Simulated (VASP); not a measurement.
Here is a VASP 6.6.1 calculation.

POSCAR

```
Si
1.0
   -2.4038608938      2.4038608938      1.2935776971
    2.4038608938     -2.4038608938      1.2935776971
    2.4038608938      2.4038608938     -1.2935776971
Si
2
Direct
    0.2500000000      0.7500000000      0.5000000000
    0.5000000000      0.5000000000      0.0000000000
```

INCAR.step1

```
SYSTEM = Si
  PREC = Accurate
  ENCUT = 520
  ISMEAR = 0
  SIGMA = 0.15
  LREAL = .FALSE.
  LASPH = .TRUE.
  NELM = 60
  NBANDS = 11
  GGA = PE
  ALGO = Normal
  EDIFF = 1E-4
  LWAVE = .TRUE.
  LCHARG = .FALSE.
```

File INCAR.step2:

```
SYSTEM = Si
  PREC = Accurate
  ENCUT = 520
  EDIFF = 1E-6
  ISMEAR = 0
  SIGMA = 0.15
  LREAL = .FALSE.
  LASPH = .TRUE.
  NELM = 60
  ALGO = Normal
  ISIF = 2
  LWAVE = .FALSE.
  LCHARG = .FALSE.
  METAGGA = R2SCAN
  LMIXTAU = .TRUE.
  NBANDS = 11
  ISTART = 1
```

KPOINTS

```
regular mesh
0
G
  22 22 22
  0 0 0
```

Potentials or basis: VASP PAW PBE potentials, release 64 (Si).

The run is started by

```console
$ cat potpaw_PBE.64/Si/POTCAR > POTCAR
$ cp INCAR.step1 INCAR
$ mpirun -np 1 vasp_std > vasp.out
$ cp INCAR.step2 INCAR
$ mpirun -np 1 vasp_std > vasp.out
```

(1) Estimate the pressure.

(2) What does it give for the band gap on the k mesh?

Results:

(1) 2.0 GPa.

(2) zero (bands 4 and 5 overlap by 6.73 eV).

Caveat: the PAW data sets were made with another functional, which shifts forces and pressure a little.

The r2SCAN single point behind this (2 atoms in its input) needed 24 min on one MPI rank of Intel Xeon 8259CL. The host was shared, so the time is rough.
